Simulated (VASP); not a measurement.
# PrOs2C (I4/mmm) in VASP: single point with PBE

Aim: the single point of PrOs2C with PBE.

All numbers are computed with VASP 6.6.1; they aren't measurements. Logs are shortened: lines on timing, memory, paths and dates and some standing lists are left out, and cuts for length are marked.

## 1. The cell of the first run

The structure is tetragonal, space group I4/mmm (No. 139). The conventional cell has a = 4.385 Å, b = 4.385 Å, c = 4.986 Å, α = 90.00°, β = 90.00°, γ = 90.00°. Pr (site symmetry 4/mmm) has 6 C at 2.49 to 3.10 Å and 8 Os at 2.52 Å within 3.3 Å. Within 3.3 Å of Os (site symmetry -4m2) lie 6 Os at 2.49 to 3.10 Å and 4 Pr at 2.52 Å and 4 C at 2.52 Å. C (site symmetry 4/mmm) has 6 Pr at 2.49 to 3.10 Å and 8 Os at 2.52 Å within 3.3 Å.

## 2. Single point, PBE

INCAR reads:

```
PREC     = Accurate       # precision mode
ENCUT    = 520            # plane-wave cutoff, eV
EDIFF    = 1E-6           # SCF threshold, eV
ISMEAR   = 0              # smearing method
SIGMA    = 0.1            # smearing width, eV
LREAL    = F              # projectors in reciprocal space
LASPH    = T              # aspherical terms in the spheres
NELM     = 100            # most SCF steps
ALGO     = Normal         # electronic algorithm
ISIF     = 2              # what is computed and relaxed
LWAVE    = F              # write WAVECAR
LCHARG   = T              # write CHGCAR
GGA      = PE             # functional
LELF     = T              # ELF
LVHAR    = T            
NBANDS   = 24             # bands
```

KPOINTS reads:

```
Automatic mesh
0
Gamma
  6 6 6
```

POSCAR reads:

```
PrOs2C
1.0
   -2.1926632600      2.1926632600      2.4930148200
    2.1926632600     -2.1926632600      2.4930148200
    2.1926632600      2.1926632600     -2.4930148200
Pr Os C
1 2 1
Direct
    0.0000000000      0.0000000000      0.0000000000
    0.7500000000      0.2500000000      0.5000000000
    0.2500000000      0.7500000000      0.5000000000
    0.5000000000      0.5000000000      0.0000000000
```

Potentials or basis: VASP PAW PBE potentials, release 64 (Pr, Os, C).

Run with:

```
> cat potpaw_PBE.64/Pr/POTCAR potpaw_PBE.64/Os/POTCAR potpaw_PBE.64/C/POTCAR > POTCAR
> mpirun -np 1 vasp_std > vasp.out
```

OUTCAR:

```text
PREC = Accurate
   ENCUT = 520
   EDIFF = 1E-6
   ISMEAR = 0
   LREAL = F
   LASPH = T
   NELM = 100
   ISIF = 2
   GGA = PE

 ion  position               nearest neighbor table
   1  0.000  0.000  0.000-   4 2.49   4 2.49   2 2.52   3 2.52   2 2.52   2 2.52   3 2.52   2 2.52
                             3 2.52   3 2.52
   2  0.750  0.250  0.500-   3 2.49   3 2.49   1 2.52   4 2.52   4 2.52   1 2.52   4 2.52   4 2.52
                             1 2.52   1 2.52   3 3.10   3 3.10   3 3.10   3 3.10
   3  0.250  0.750  0.500-   2 2.49   2 2.49   1 2.52   1 2.52   4 2.52   1 2.52   4 2.52   1 2.52
                             4 2.52   4 2.52   2 3.10   2 3.10   2 3.10   2 3.10
   4  0.500  0.500  0.000-   1 2.49   1 2.49   3 2.52   2 2.52   3 2.52   2 2.52   3 2.52   3 2.52
                             2 2.52   2 2.52

  LATTYP: Found a body centered tetragonal cell.
 ALAT       =     4.3853265200
 C/A-ratio  =     1.1369802493

  Lattice vectors:

 A1 = (  -2.1926632600,   2.1926632600,   2.4930148200)
 A2 = (   2.1926632600,  -2.1926632600,   2.4930148200)
 A3 = (   2.1926632600,   2.1926632600,  -2.4930148200)

Analysis of symmetry for initial positions (statically):
=====================================================================
 Subroutine PRICEL returns:
 Original cell was already a primitive cell.

 Routine SETGRP: Setting up the symmetry group for a
 body centered tetragonal supercell.

 Subroutine GETGRP returns: Found 16 space group operations
 (whereof 16 operations were pure point group operations)
 out of a pool of 16 trial point group operations.

The static configuration has the point symmetry D_4h.

Analysis of symmetry for dynamics (positions and initial velocities):
=====================================================================
 Subroutine PRICEL returns:
 Original cell was already a primitive cell.

 Routine SETGRP: Setting up the symmetry group for a
 body centered tetragonal supercell.

 Subroutine GETGRP returns: Found 16 space group operations
 (whereof 16 operations were pure point group operations)
 out of a pool of 16 trial point group operations.

The dynamic configuration has the point symmetry D_4h.

 Subroutine INISYM returns: Found 16 space group operations
 (whereof 16 operations are pure point group operations),
 and found     1 'primitive' translations

----------------------------------------------------------------------------------------

                                     Primitive cell

  volume of cell :      47.9434

  direct lattice vectors                    reciprocal lattice vectors
    -2.192663260  2.192663260  2.493014820     0.000000000  0.228033191  0.200560380
     2.192663260 -2.192663260  2.493014820     0.228033191  0.000000000  0.200560380
     2.192663260  2.192663260 -2.493014820     0.228033191  0.228033191  0.000000000

  length of vectors
     3.978777103  3.978777103  3.978777103     0.303683392  0.303683392  0.322487631

  position of ions in fractional coordinates (direct lattice)
     0.000000000  0.000000000  0.000000000
     0.750000000  0.250000000  0.500000000
     0.250000000  0.750000000  0.500000000
     0.500000000  0.500000000  0.000000000

  ion indices of the primitive-cell ions
   primitive index   ion index
                 1           1
                 2           2
                 3           3
                 4           4

----------------------------------------------------------------------------------------

 KPOINTS: Automatic mesh

Automatic generation of k-mesh.
 Grid dimensions read from file:
 generate k-points for:    6    6    6

 Generating k-lattice:

  Cartesian coordinates                     Fractional coordinates (reciprocal lattice)
     0.000000000  0.038005532  0.033426730     0.166666667 -0.000000000  0.000000000
     0.038005532  0.000000000  0.033426730    -0.000000000  0.166666667  0.000000000
     0.038005532  0.038005532  0.000000000     0.000000000  0.000000000  0.166666667

  Length of vectors
     0.050613899  0.050613899  0.053747939

  Shift w.r.t. Gamma in fractional coordinates (k-lattice)
     0.000000000  0.000000000  0.000000000

 Subroutine IBZKPT returns following result:
 ===========================================

 Found     30 irreducible k-points:

 Following reciprocal coordinates:
            Coordinates               Weight
  0.000000  0.000000  0.000000      1.000000
  0.166667 -0.000000  0.000000      8.000000
  0.333333 -0.000000  0.000000      8.000000
  0.500000 -0.000000  0.000000      4.000000
  0.166667  0.166667  0.000000      8.000000
  0.333333  0.166667  0.000000     16.000000
[... 16 lines left out ...]
 -0.333333 -0.333333  0.166667      8.000000
 -0.166667 -0.333333  0.166667      8.000000
 [... further k-points ...]
   k-points           NKPTS =     30   k-points in BZ     NKDIM =     30   number of bands    NBANDS=     24
   number of dos      NEDOS =    301   number of ions     NIONS =      4
   total plane-waves  NPLWV =  27000
   dimension x,y,z NGX =    30 NGY =   30 NGZ =   30
   dimension x,y,z NGXF=    60 NGYF=   60 NGZF=   60
   ions per type =               1   2   1
   NGX,Y,Z   is equivalent  to a cutoff of  12.53, 12.53, 12.53 a.u.
   NGXF,Y,Z  is equivalent  to a cutoff of  25.07, 25.07, 25.07 a.u.
 SYSTEM =  unknown system
   PREC   = accura    normal or accurate (medium, high low for compatibility)
   ISTART =      0    job   : 0-new  1-cont  2-samecut
   ICHARG =      2    charge: 1-file 2-atom 10-const
   ISPIN  =      1    spin polarized calculation?
   LNONCOLLINEAR =      F non collinear calculations
   LSORBIT =      F    spin-orbit coupling
   LASPH  =      T    aspherical Exc in radial PAW
   ENCUT  =  520.0 eV  38.22 Ry    6.18 a.u.   7.40  7.40  7.40*2*pi/ulx,y,z
   NELM   =    100;   NELMIN=  2; NELMDL= -5     # of ELM steps
   EDIFF  = 0.1E-05   stopping-criterion for ELM
   LREAL  =      F    real-space projection
   EDIFFG = 0.1E-04   stopping-criterion for IOM
   NSW    =      0    number of steps for IOM
   IBRION =     -1    ionic relax: 0-MD 1-quasi-New 2-CG
   NFREE  =      0    steps in history (QN), initial steepest desc. (CG)
   ISIF   =      2    stress and relaxation
   ISYM   =      2    0-nonsym 1-usesym 2-fastsym
   POTIM  = 0.5000    time-step for ionic-motion
   TEBEG  =    0.0;   TEEND  =   0.0 temperature during run
   PSTRESS=    0.0 pullay stress
   NELECT =      33.0000    total number of electrons
   NUPDOWN=      -1.0000    fix difference up-down
   EMIN   =  10.00;   EMAX   =-10.00  energy-range for DOS
   EFERMI =   0.00;   METHOD = LEGACY
   ISMEAR =     0;   SIGMA  =   0.10  broadening in eV -4-tet -1-fermi 0-gaus
   EFERMI_NEDOS =   21; number of points for ismear=-14 and -15
   IALGO  =     38    algorithm
   IMIX   =      4    mixing-type and parameters
     AMIX     =   0.40;   BMIX     =  1.00
     AMIX_MAG =   1.60;   BMIX_MAG =  1.00
  volume/ion in A,a.u.               =      11.99        80.88
  Fermi-wavevector in a.u.,A,eV,Ry     =   1.445451  2.731505 28.427023  2.089327
  Thomas-Fermi vector in A             =   2.563631
   LORBIT       =      0    0 simple, 1 ext, 2 COOP (PROOUT), +10 PAW based schemes
   GGA     = PE    functional components
   LHFCALC =     F    Hartree Fock is set to
   AEXX    =    0.0000 exact exchange contribution
   IVDW    =     0    specifies the selected vdW correction
   LEPSILON=     F    determine dielectric tensor
   LRPA    =     F    only Hartree local field effects (RPA)
 non-spin polarized calculation
 Gauss-broadening in eV      SIGMA  =   0.10
  energy-cutoff  :      520.00
  volume of cell :       47.94
 maximum number of plane-waves:      1300
 NGX is ok and might be reduce to    30
   NGX = 15   NGY = 15   NGZ = 15

 number of electron      32.9999998 magnetization

 Free energy of the ion-electron system (eV)
  ---------------------------------------------------
  ext. energy  EPLUGINS =         0.00000000
  ---------------------------------------------------
  free energy    TOTEN  =       -28.30158161 eV

  energy without entropy =      -28.27569800  energy(sigma->0) =      -28.28863980

 E-fermi :  11.6405     XC(G=0): -14.1343

 val. band max:       11.6167146627   @ k =   0.3333   0.1667   0.0000
 cond. band min:      11.6541345040   @ k =   0.1667   0.1667   0.0000
 fundamental gap:      0.0374198413
 Fermi energy:        11.6404531919

 k-point     1 :       0.0000    0.0000    0.0000
  band No.  band energies     occupation
      1     -23.7281      2.00000
      2      -6.6285      2.00000
      3      -6.6285      2.00000
      4      -6.5731      2.00000
      5      -0.8997      2.00000
      6       4.3634      2.00000
[... 16 lines left out ...]
     23      13.0150      0.00000
     24      13.0150      0.00000

 k-point     2 :       0.1667   -0.0000    0.0000
  band No.  band energies     occupation
      1     -23.6952      2.00000
      2      -6.7986      2.00000
      3      -6.6098      2.00000
      4      -6.5447      2.00000
      5      -0.2705      2.00000
      6       4.4369      2.00000
[... 16 lines left out ...]
     23      12.7931      0.00000
     24      13.4083      0.00000

 k-point     3 :       0.3333   -0.0000    0.0000
  band No.  band energies     occupation
      1     -23.6299      2.00000
      2      -7.0494      2.00000
      3      -6.5727      2.00000
      4      -6.4474      2.00000
      5       0.6827      2.00000
      6       4.5986      2.00000
[... 16 lines left out ...]
     23      13.0574      0.00000
     24      13.3667      0.00000
[... 514 lines left out ...]
 k-point    23 :      -0.3333   -0.3333    0.1667
  band No.  band energies     occupation
      1     -23.5932      2.00000
      2      -7.0261      2.00000
      3      -6.6453      2.00000
      4      -6.4747      2.00000
      5       0.4939      2.00000
      6       5.3508      2.00000
[... 16 lines left out ...]
     23      13.0822      0.00000
     24      13.5067      0.00000

 k-point    24 :      -0.1667   -0.3333    0.1667
  band No.  band energies     occupation
      1     -23.6329      2.00000
      2      -7.1073      2.00000
      3      -6.5480      2.00000
      4      -6.5399      2.00000
      5       1.0280      2.00000
      6       5.2231      2.00000
[... 16 lines left out ...]
     23      12.9252      0.00000
     24      13.3440      0.00000

 [... further k-points ...]
[... 5 lines left out ...]
  --------------------------------------------------------------------------------------
  -------------------------------------------------------------------------------------
  Total       21.6135901     21.6135901     29.4008277      0.0000000     -0.0000000      0.0000000
  in kB      722.2852762    722.2852762    982.5200186      0.0000000     -0.0000000      0.0000000
  external PRESSURE =     809.0301903 kB  Pullay stress =       0.0000000 kB

 VOLUME and BASIS-vectors are now :
 -----------------------------------------------------------------------------
  energy-cutoff  :      520.00
  volume of cell :       47.94
      direct lattice vectors                 reciprocal lattice vectors
    -2.192663260  2.192663260  2.493014820     0.000000000  0.228033191  0.200560380
     2.192663260 -2.192663260  2.493014820     0.228033191  0.000000000  0.200560380
     2.192663260  2.192663260 -2.493014820     0.228033191  0.228033191  0.000000000

 POSITION                                       TOTAL-FORCE (eV/Angst)
 -----------------------------------------------------------------------------------
      0.00000      0.00000      0.00000         0.000000     -0.000000      0.000000
      0.00000      2.19266      1.24651         0.000000     -0.000000     -0.000000
      2.19266      0.00000      1.24651        -0.000000      0.000000      0.000000
      0.00000      0.00000      2.49301         0.000000     -0.000000      0.000000
 -----------------------------------------------------------------------------------
    total drift:                                0.000000     -0.000000      0.000000

  FREE ENERGIE OF THE ION-ELECTRON SYSTEM (eV)
  ---------------------------------------------------
  free  energy   TOTEN  =       -28.3015816093 eV

  energy  without entropy=      -28.2756979991  energy(sigma->0) =      -28.28863980
```

It took 61 s on 1 thread of Intel Xeon Platinum 8488C (Sapphire Rapids), shared host; peak memory 0.2 GiB.

What came out:

| Quantity | Value |
| --- | --- |
| Free energy | -28.3016 eV |
| Pressure | 80.9 GPa |

Caveat: spin-orbit coupling is left out, which moves the levels of the heavy elements; without U or exact exchange the f levels are misplaced, which can close gaps and shift moments and volumes.
